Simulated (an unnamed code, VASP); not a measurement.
## Zr3AlN4: VASP beside the unnamed code

```xyz
8
Lattice="4.5330 0.0000 0.0000 0.0000 4.5330 0.0000 0.0000 0.0000 4.5330" Properties=species:S:1:pos:R:3 pbc="T T T"
Zr    2.2665    0.0000    2.2665
Zr    2.2665    2.2665    0.0000
Zr    0.0000    2.2665    2.2665
Al    0.0000    0.0000    0.0000
N     2.2665    0.0000    0.0000
N     2.2665    2.2665    2.2665
N     0.0000    2.2665    0.0000
N     0.0000    0.0000    2.2665
```

Alike in both runs: functional PBE; k mesh 3 × 3 × 3; occupations gaussian, width 0.15 eV; no spin polarisation.

The unnamed code relaxed the structure, and its values are those at the end. VASP's run is a single point on that final structure, the one shown.

|  | VASP | unnamed code |
| --- | --- | --- |
| version | VASP 6.6.1 | unnamed code |
| potentials or method | VASP PAW PBE potentials, release 64 (Zr_sv, Al, N) | scalar-relativistic, plane waves, PAW |
| plane-wave cutoff (eV) | 600 | 420 |
| valence electrons in the cell | 59 | 59 |

```tsv
	VASP	unnamed code	unnamed code less VASP
gap on the k mesh at the Fermi level (eV)	none	none	-
pressure (GPa)	-0.4	-0.4	-0.07
```

A gap of «none» marks a metal or a gap that the smearing closes.

The k mesh is coarse, so the values compare programs but aren't converged.

Run times:

- unnamed code: 4.1 s of wall time on 1 thread of an Intel Xeon 6975P-C (Granite Rapids), started by `dft run input.yaml --threads 1 --pin off --max-ram 2560MiB --backend cpu --events-out ev --progress --plain --runs-dir out`.

Each time is that of a single run on a shared host, so it is rough. The unnamed code's time covers its whole relaxation, of 5 steps. The unnamed code was a development build.
